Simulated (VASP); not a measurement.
Crystal: Al3FeCo2.

```
Al Fe Co
1.0
    -2.02210    3.47889   -0.02029
     0.01553   -0.01971    4.83164
     6.04091    3.46424    0.00508
Al Fe Co
6 2 4
Direct
  0.00832 0.98472 0.98796
  0.48410 0.97586 0.50909
  0.04230 0.32922 0.33799
  0.45966 0.33863 0.81677
  0.48792 0.66450 0.18787
  0.95265 0.67740 0.64086
  0.02461 0.49625 0.02256
  0.49609 0.50841 0.49521
  0.52541 0.16573 0.15008
  0.04432 0.18574 0.67605
  0.98296 0.83421 0.32699
  0.49166 0.83934 0.84858
```

- Program: VASP 6.6.1
- Task: relaxation of cell and atoms
- Functional: PBE
- Potentials or basis: VASP PAW PBE potentials, release 64 (Al, Fe, Co)
- Cutoff: 600 eV
- k mesh: 6 × 4 × 4
- Occupations: gaussian, width 0.2 eV
- Spin: no spin polarisation

At the start: pressure 12.4 GPa; volume 11.28 Å³/atom.

How do energy, volume and symmetry change on relaxing?

Over 14 steps the energy falls by 184.2 meV/atom and the volume is 11.64 Å³/atom (+3.2 %); space group P1 (No. 1, to 0.1 Å) before, P-3m1 (No. 164, to 0.1 Å).

The path:
```tsv
step	energy change (eV)	largest force (eV/Å)	pressure (GPa)	volume (Å³)
1	0.0000	4.5329	12.43	135.38
2	-1.3035	0.8482	-12.78	153.22
3	-1.5273	1.2796	-7.18	147.39
4	-2.0336	0.8299	0.49	139.71
5	-2.0531	0.7022	2.72	137.97
6	-2.1741	0.4266	0.42	139.46
7	-2.1790	0.4289	-0.07	139.83
8	-2.2019	0.1591	-0.13	139.81
9	-2.2043	0.1225	-0.12	139.81
10	-2.2082	0.0668	0.12	139.61
11	-2.2088	0.0491	0.26	139.50
12	-2.2095	0.0327	-0.25	139.90
13	-2.2096	0.0344	-0.20	139.85
14	-2.2099	0.0169	0.03	139.68
```

Final structure:
```
CELL_PARAMETERS angstrom
-2.01994 3.49849 0.00044
-0.00092 -0.00105 4.94414
6.05678 3.49666 -0.00154
ATOMIC_POSITIONS crystal
Al 0.00022 0.00034 0.00007
Al 0.49996 0.99996 0.50001
Al 0.00013 0.33383 0.33349
Al 0.49990 0.33449 0.83322
Al 0.49987 0.66542 0.16662
Al 0.00025 0.66611 0.66670
Fe 0.99976 0.50008 0.99994
Fe 0.49990 0.49998 0.49987
Co 0.49991 0.16556 0.16657
Co 0.99990 0.16574 0.66671
Co 0.99995 0.83407 0.33334
Co 0.50026 0.83441 0.83346
```

Caveat: the run has no spin polarisation.

The PBE cell relaxation behind this (12 atoms in its input) took 80 min of wall time on one MPI rank of Intel Xeon Platinum 8488C (Sapphire Rapids). Launch command: `mpirun -np 1 vasp_std > vasp.out`. The host was shared with other jobs.
